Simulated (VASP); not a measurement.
# BeS2 (Ibam) in VASP: single point with PBE

Aim: the single point of BeS2 with PBE.

Everything below comes from runs of VASP 6.6.1. Logs are shortened: lines on timing, memory, paths and dates and some standing lists are left out, and cuts for length are marked.

## Step 1: The cell of the first run

Symmetry: Ibam, No. 72, orthorhombic system. The conventional cell has a = 3.872 Å, b = 8.861 Å, c = 5.909 Å, α = 90.00°, β = 90.00°, γ = 90.00°. Be (site symmetry 222) has 4 S at 2.15 Å within 2.8 Å. Within 2.8 Å of S (site symmetry m) lie 2 Be at 2.15 Å and 1 S at 2.17 Å.

## Step 2: Single point, PBE

File INCAR:

```
ALGO = Normal ; EDIFF = 1E-7
ENCUT = 520 ; GGA = PE
ISIF = 2 ; ISMEAR = 0
LASPH = True ; LCHARG = False
LREAL = False ; LWAVE = False
NBANDS = 23 ; NELM = 80
PREC = Accurate ; SIGMA = 0.2
```

File KPOINTS:

```
k-points
0
Gamma
  5 5 5
```

File POSCAR:

```
BeS2
1.0
   -1.9361082061      4.4305225561      2.9545812184
    1.9361082061     -4.4305225561      2.9545812184
    1.9361082061      4.4305225561     -2.9545812184
Be S
2 4
Direct
    0.7500000000      0.7500000000      0.0000000000
    0.2500000000      0.2500000000      0.0000000000
    0.9016806767      0.3337314028      0.2354120796
    0.4016806767      0.1662685972      0.5679492739
    0.5983193233      0.8337314028      0.4320507261
    0.0983193233      0.6662685972      0.7645879204
```

Potentials or basis: VASP PAW PBE potentials, release 64 (Be, S).

Launch:

```bash
> cat potpaw_PBE.64/Be/POTCAR potpaw_PBE.64/S/POTCAR > POTCAR
> mpirun -np 1 vasp_std > vasp.out
```

OUTCAR:

```text
EDIFF = 1E-7
   ENCUT = 520
   GGA = PE
   ISIF = 2
   ISMEAR = 0
   LASPH = True
   LREAL = False
   NELM = 80
   PREC = Accurate

 ion  position               nearest neighbor table
   1  0.750  0.750  0.000-   3 2.15   4 2.15   5 2.15   6 2.15
   2  0.250  0.250  0.000-   6 2.15   5 2.15   4 2.15   3 2.15
   3  0.902  0.334  0.235-   1 2.15   2 2.15   6 2.17
   4  0.402  0.166  0.568-   1 2.15   2 2.15   5 2.17
   5  0.598  0.834  0.432-   2 2.15   1 2.15   4 2.17
   6  0.098  0.666  0.765-   2 2.15   1 2.15   3 2.17

  LATTYP: Found a body centered orthorhombic cell.
 ALAT       =     3.8722164122
 B/A-ratio  =     1.5260413695
 C/A-ratio  =     2.2883651555

  Lattice vectors:

 A1 = (   1.9361082061,  -4.4305225561,  -2.9545812184)
 A2 = (  -1.9361082061,  -4.4305225561,   2.9545812184)
 A3 = (  -1.9361082061,   4.4305225561,  -2.9545812184)

Analysis of symmetry for initial positions (statically):
=====================================================================
 Subroutine PRICEL returns:
 Original cell was already a primitive cell.

 Routine SETGRP: Setting up the symmetry group for a
 body centered orthorhombic supercell.

 Subroutine GETGRP returns: Found  8 space group operations
 (whereof  4 operations were pure point group operations)
 out of a pool of  8 trial point group operations.

The static configuration has the point symmetry C_2h.
 The point group associated with its full space group is D_2h.

Analysis of symmetry for dynamics (positions and initial velocities):
=====================================================================
 Subroutine PRICEL returns:
 Original cell was already a primitive cell.

 Routine SETGRP: Setting up the symmetry group for a
 body centered orthorhombic supercell.

 Subroutine GETGRP returns: Found  8 space group operations
 (whereof  4 operations were pure point group operations)
 out of a pool of  8 trial point group operations.

The dynamic configuration has the point symmetry C_2h.
 The point group associated with its full space group is D_2h.

 Subroutine INISYM returns: Found  8 space group operations
 (whereof  4 operations are pure point group operations),
 and found     1 'primitive' translations

----------------------------------------------------------------------------------------

                                     Primitive cell

  volume of cell :     101.3772

  direct lattice vectors                    reciprocal lattice vectors
    -1.936108206  4.430522556  2.954581218     0.000000000  0.112853505  0.169228721
     1.936108206 -4.430522556  2.954581218     0.258250029  0.000000000  0.169228721
     1.936108206  4.430522556 -2.954581218     0.258250029  0.112853505  0.000000000

  length of vectors
     5.666356438  5.666356438  5.666356438     0.203406670  0.308757894  0.281831494

  position of ions in fractional coordinates (direct lattice)
     0.750000000  0.750000000  0.000000000
     0.250000000  0.250000000  0.000000000
     0.901680677  0.333731403  0.235412080
     0.401680677  0.166268597  0.567949274
     0.598319323  0.833731403  0.432050726
     0.098319323  0.666268597  0.764587920

  ion indices of the primitive-cell ions
   primitive index   ion index
                 1           1
                 2           2
                 3           3
                 4           4
                 5           5
                 6           6

----------------------------------------------------------------------------------------

 KPOINTS: k-points

Automatic generation of k-mesh.
 Grid dimensions read from file:
 generate k-points for:    5    5    5

 Generating k-lattice:

  Cartesian coordinates                     Fractional coordinates (reciprocal lattice)
     0.000000000  0.022570701  0.033845744     0.200000000  0.000000000  0.000000000
     0.051650006  0.000000000  0.033845744     0.000000000  0.200000000  0.000000000
     0.051650006  0.022570701  0.000000000     0.000000000  0.000000000  0.200000000

  Length of vectors
     0.040681334  0.061751579  0.056366299

  Shift w.r.t. Gamma in fractional coordinates (k-lattice)
     0.000000000  0.000000000  0.000000000

 Subroutine IBZKPT returns following result:
 ===========================================

 Found     27 irreducible k-points:

 Following reciprocal coordinates:
            Coordinates               Weight
  0.000000  0.000000  0.000000      1.000000
  0.200000  0.000000  0.000000      4.000000
  0.400000  0.000000 -0.000000      4.000000
  0.000000  0.200000  0.000000      4.000000
  0.200000  0.200000  0.000000      8.000000
  0.400000  0.200000 -0.000000      8.000000
[... 16 lines left out ...]
 -0.400000 -0.200000  0.200000      4.000000
 -0.200000 -0.200000  0.200000      2.000000
 [... further k-points ...]
   k-points           NKPTS =     27   k-points in BZ     NKDIM =     27   number of bands    NBANDS=     23
   number of dos      NEDOS =    301   number of ions     NIONS =      6
   total plane-waves  NPLWV =  74088
   dimension x,y,z NGX =    42 NGY =   42 NGZ =   42
   dimension x,y,z NGXF=    84 NGYF=   84 NGZF=   84
   ions per type =               2   4
   NGX,Y,Z   is equivalent  to a cutoff of  12.32, 12.32, 12.32 a.u.
   NGXF,Y,Z  is equivalent  to a cutoff of  24.64, 24.64, 24.64 a.u.
 SYSTEM =  unknown system
   PREC   = accura    normal or accurate (medium, high low for compatibility)
   ISTART =      0    job   : 0-new  1-cont  2-samecut
   ICHARG =      2    charge: 1-file 2-atom 10-const
   ISPIN  =      1    spin polarized calculation?
   LNONCOLLINEAR =      F non collinear calculations
   LSORBIT =      F    spin-orbit coupling
   LASPH  =      T    aspherical Exc in radial PAW
   ENCUT  =  520.0 eV  38.22 Ry    6.18 a.u.  10.54 10.54 10.54*2*pi/ulx,y,z
   NELM   =     80;   NELMIN=  2; NELMDL= -5     # of ELM steps
   EDIFF  = 0.1E-06   stopping-criterion for ELM
   LREAL  =      F    real-space projection
   EDIFFG = 0.1E-05   stopping-criterion for IOM
   NSW    =      0    number of steps for IOM
   IBRION =     -1    ionic relax: 0-MD 1-quasi-New 2-CG
   NFREE  =      0    steps in history (QN), initial steepest desc. (CG)
   ISIF   =      2    stress and relaxation
   ISYM   =      2    0-nonsym 1-usesym 2-fastsym
   POTIM  = 0.5000    time-step for ionic-motion
   TEBEG  =    0.0;   TEEND  =   0.0 temperature during run
   PSTRESS=    0.0 pullay stress
   NELECT =      28.0000    total number of electrons
   NUPDOWN=      -1.0000    fix difference up-down
   EMIN   =  10.00;   EMAX   =-10.00  energy-range for DOS
   EFERMI =   0.00;   METHOD = LEGACY
   ISMEAR =     0;   SIGMA  =   0.20  broadening in eV -4-tet -1-fermi 0-gaus
   EFERMI_NEDOS =   21; number of points for ismear=-14 and -15
   IALGO  =     38    algorithm
   IMIX   =      4    mixing-type and parameters
     AMIX     =   0.40;   BMIX     =  1.00
     AMIX_MAG =   1.60;   BMIX_MAG =  1.00
  volume/ion in A,a.u.               =      16.90       114.02
  Fermi-wavevector in a.u.,A,eV,Ry     =   1.066139  2.014711 15.465107  1.136653
  Thomas-Fermi vector in A             =   2.201714
   LORBIT       =      0    0 simple, 1 ext, 2 COOP (PROOUT), +10 PAW based schemes
   GGA     = PE    functional components
   LHFCALC =     F    Hartree Fock is set to
   AEXX    =    0.0000 exact exchange contribution
   IVDW    =     0    specifies the selected vdW correction
   LEPSILON=     F    determine dielectric tensor
   LRPA    =     F    only Hartree local field effects (RPA)
 non-spin polarized calculation
 Gauss-broadening in eV      SIGMA  =   0.20
  energy-cutoff  :      520.00
  volume of cell :      101.38
 maximum number of plane-waves:      2741
 NGX is ok and might be reduce to    42

 number of electron      28.0000001 magnetization

 Free energy of the ion-electron system (eV)
  ---------------------------------------------------
  ext. energy  EPLUGINS =         0.00000000
  ---------------------------------------------------
  free energy    TOTEN  =       -26.63573193 eV

  energy without entropy =      -26.63573193  energy(sigma->0) =      -26.63573193

 E-fermi :   4.9789     XC(G=0):  -9.4835

 val. band max:        4.1149792733   @ k =  -0.4000   0.4000   0.0000
 cond. band min:       5.8457722663   @ k =   0.4000  -0.4000   0.4000
 fundamental gap:      1.7307929930
 Fermi energy:         4.9789002082

 k-point     1 :       0.0000    0.0000    0.0000
  band No.  band energies     occupation
      1     -11.2050      2.00000
      2      -9.7730      2.00000
      3      -6.4779      2.00000
      4      -6.2215      2.00000
      5      -1.9462      2.00000
      6      -0.9277      2.00000
[... 15 lines left out ...]
     22      12.3266      0.00000
     23      12.3935      0.00000

 k-point     2 :       0.2000    0.0000    0.0000
  band No.  band energies     occupation
      1     -11.0882      2.00000
      2      -9.9348      2.00000
      3      -6.4983      2.00000
      4      -6.2926      2.00000
      5      -1.6312      2.00000
      6      -0.7609      2.00000
[... 15 lines left out ...]
     22      11.6500      0.00000
     23      12.0941      0.00000

 k-point     3 :       0.4000    0.0000   -0.0000
  band No.  band energies     occupation
      1     -10.7658      2.00000
      2     -10.3283      2.00000
      3      -6.5049      2.00000
      4      -6.4273      2.00000
      5      -0.7518      2.00000
      6      -0.4477      2.00000
[... 15 lines left out ...]
     22      11.5137      0.00000
     23      11.7306      0.00000
[... 495 lines left out ...]
 k-point    23 :      -0.4000   -0.2000    0.2000
  band No.  band energies     occupation
      1     -10.5959      2.00000
      2     -10.4770      2.00000
      3      -6.9212      2.00000
      4      -6.0777      2.00000
      5      -0.9518      2.00000
      6      -0.3287      2.00000
[... 15 lines left out ...]
     22      11.0608      0.00000
     23      11.4175      0.00000

 k-point    24 :      -0.2000   -0.2000    0.2000
  band No.  band energies     occupation
      1     -10.8585      2.00000
      2     -10.2242      2.00000
      3      -6.7649      2.00000
      4      -6.1033      2.00000
      5      -0.6771      2.00000
      6      -0.6111      2.00000
[... 15 lines left out ...]
     22      11.1666      0.00000
     23      11.3638      0.00000

 [... further k-points ...]

------------------------ aborting loop because EDIFF is reached ----------------------------------------

  FORCE on cell =-STRESS in cart. coord.  units (eV):
  Direction    XX          YY          ZZ          XY          YZ          ZX
  --------------------------------------------------------------------------------------
  -------------------------------------------------------------------------------------
  Total       -0.1329330     -0.2080704      0.1569164     -0.0000000      0.0000000      0.0000000
  in kB       -2.1008875     -3.2883678      2.4799245     -0.0000000      0.0000000      0.0000000
  external PRESSURE =      -0.9697769 kB  Pullay stress =       0.0000000 kB

 VOLUME and BASIS-vectors are now :
 -----------------------------------------------------------------------------
  energy-cutoff  :      520.00
  volume of cell :      101.38
      direct lattice vectors                 reciprocal lattice vectors
    -1.936108206  4.430522556  2.954581218     0.000000000  0.112853505  0.169228721
     1.936108206 -4.430522556  2.954581218     0.258250029  0.000000000  0.169228721
     1.936108206  4.430522556 -2.954581218     0.258250029  0.112853505  0.000000000

 POSITION                                       TOTAL-FORCE (eV/Angst)
 -----------------------------------------------------------------------------------
      0.00000      0.00000      4.43187         0.000000      0.000000      0.000000
      0.00000      0.00000      1.47729         0.000000      0.000000      0.000000
     -0.64383      3.55931      2.95458         0.102133      0.069545     -0.000000
      0.64383      3.55931      0.00000        -0.102133      0.069545     -0.000000
      1.29228      0.87121      2.95458         0.102133     -0.069545      0.000000
      2.57994      0.87121      0.00000        -0.102133     -0.069545     -0.000000
 -----------------------------------------------------------------------------------
    total drift:                                0.000000     -0.000000      0.000000

  FREE ENERGIE OF THE ION-ELECTRON SYSTEM (eV)
  ---------------------------------------------------
  free  energy   TOTEN  =       -26.6357319284 eV

  energy  without entropy=      -26.6357319284  energy(sigma->0) =      -26.63573193
```

Run time: 57 s. Hardware: 1 thread of Intel Xeon Platinum 8488C (Sapphire Rapids), shared host; peak memory 0.26 GiB.

Results:

* Free energy: -26.6357 eV
* Pressure: -0.1 GPa
* Largest force: 0.124 eV/Å
* Band gap on the k mesh: 1.73 eV (least direct gap 2.35 eV)

Forces in eV/Å, atoms in the order of the input:
```
Be   0.000  0.000  0.000
Be   0.000  0.000  0.000
S    0.102  0.070  0.000
S   -0.102  0.070  0.000
S    0.102 -0.070  0.000
S   -0.102 -0.070  0.000
```

Stress tensor (GPa, compression positive):
```
-0.21  0.00  0.00
 0.00 -0.33  0.00
 0.00  0.00  0.25
```

A k mesh can miss the band edges.
